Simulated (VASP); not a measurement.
Mn: single point with revPBE

The system is Mn.

```
Mn
1.0
     3.92607    0.00000    0.00000
    -1.96303    3.40007    0.00000
     0.00000    0.00000    2.46137
Mn
3
Direct
  0.00000 0.00000 0.00000
  0.33333 0.66667 0.50000
  0.66667 0.33333 0.50000
```

```yaml
Program: VASP 6.6.1
Task: single point
Functional: revPBE
Potentials_or_basis: VASP PAW PBE potentials, release 64 (Mn_pv)
Cutoff: 520 eV
k_mesh: 12 × 12 × 17
Occupations: fermi-dirac, width 0.1 eV
Spin: no spin polarisation
```

```yaml
Pressure: 0.1 GPa
```

Levels at points of the mesh, in eV from the Fermi level:
```
           k point  band 16  band 17  band 18  band 19  band 20  band 21  band 22  band 23  band 24  band 25
(0.00, 0.00, 0.00)    -1.68    -1.10    -0.53    -0.53    -0.08    -0.08     0.01     0.01     1.89     1.89
(0.50, 0.00, 0.00)    -1.48    -1.12    -0.92     0.07     0.14     1.15     1.19     1.36     1.39     1.40
```

Wall time 65 s on 1 thread of Intel(R) Xeon(R) 6975P-C (Granite Rapids), with other jobs on the host, peak memory 0.22 GiB.

Caveat: the PAW data sets were made with another functional, which shifts forces and pressure a little; the run has no spin polarisation. Spin polarisation is off, so any magnetic state and its effect on volume and gap are missing.
